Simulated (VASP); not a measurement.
A run of VASP 6.6.1 is set up as follows.

Contents of INCAR:

```
  PREC = Accurate
  ENCUT = 520
  EDIFF = 1E-7
  ISMEAR = 0
  SIGMA = 0.05
  LREAL = Auto
  LASPH = True
  NELM = 100
  ALGO = Normal
  ISIF = 2
  LWAVE = False
  LCHARG = False
  LDIPOL = True
  IDIPOL = 3
  DIPOL = 0.5 0.5 0.303
  GGA = PE
  NBANDS = 72
```

Contents of KPOINTS:

```
Automatic mesh
0
Gamma
  6 6 1
```

POSCAR

```
C25O
1.0
    5.0509324483      0.0000000000      0.0000000000
   -2.5254662241      4.3742358130      0.0000000000
    0.0000000000      0.0000000000     24.3675695640
C O
25 1
Direct
    0.1666666667      0.3333333333      0.1641526041
    0.1666666667      0.8333333333      0.1641526041
    0.6666666667      0.3333333333      0.1641526041
    0.6666666667      0.8333333333      0.1641526041
    0.0000000000      0.0000000000      0.1853081253
    0.0000000000      0.5000000000      0.1853081253
    0.5000000000      0.0000000000      0.1853081253
    0.5000000000      0.5000000000      0.1853081253
    0.0000000000      0.0000000000      0.2487746889
    0.0000000000      0.5000000000      0.2487746889
    0.5000000000      0.0000000000      0.2487746889
    0.5000000000      0.5000000000      0.2487746889
    0.3333333333      0.1666666667      0.2625971826
    0.3333333333      0.6666666667      0.2625971826
    0.8333333333      0.1666666667      0.2625971826
    0.8333333333      0.6666666667      0.2625971826
    0.3333333333      0.1666666667      0.4254554106
    0.3333333333      0.6666666667      0.4254554106
    0.8333333333      0.1666666667      0.4254554106
    0.8333333333      0.6666666667      0.4254554106
    0.1666666667      0.3333333333      0.4254658856
    0.1666666667      0.8333333333      0.4254658856
    0.6666666667      0.3333333333      0.4254658856
    0.6666666667      0.8333333333      0.4254658856
    0.6666666667      0.8333333333      0.4898957827
    0.7329639612      0.7670360388      0.5311222770
```

Potentials or basis: VASP PAW PBE potentials, release 64 (C, O).

Run with:

```sh
$ cat potpaw_PBE.64/C/POTCAR potpaw_PBE.64/O/POTCAR > POTCAR
$ mpirun -np 1 vasp_std > vasp.out
```

(1) What does it give for the band gap on the k mesh?

(2) What does it give for the largest force?

Answers

(1) zero (bands 53 and 54 overlap by 0.05 eV).

(2) 7.777 eV/Å.

The PBE single point behind this (26 atoms in its input) took 31 min on one MPI rank of Intel Xeon Platinum 8488C (Sapphire Rapids). The host was shared with other jobs, which can slow a run.
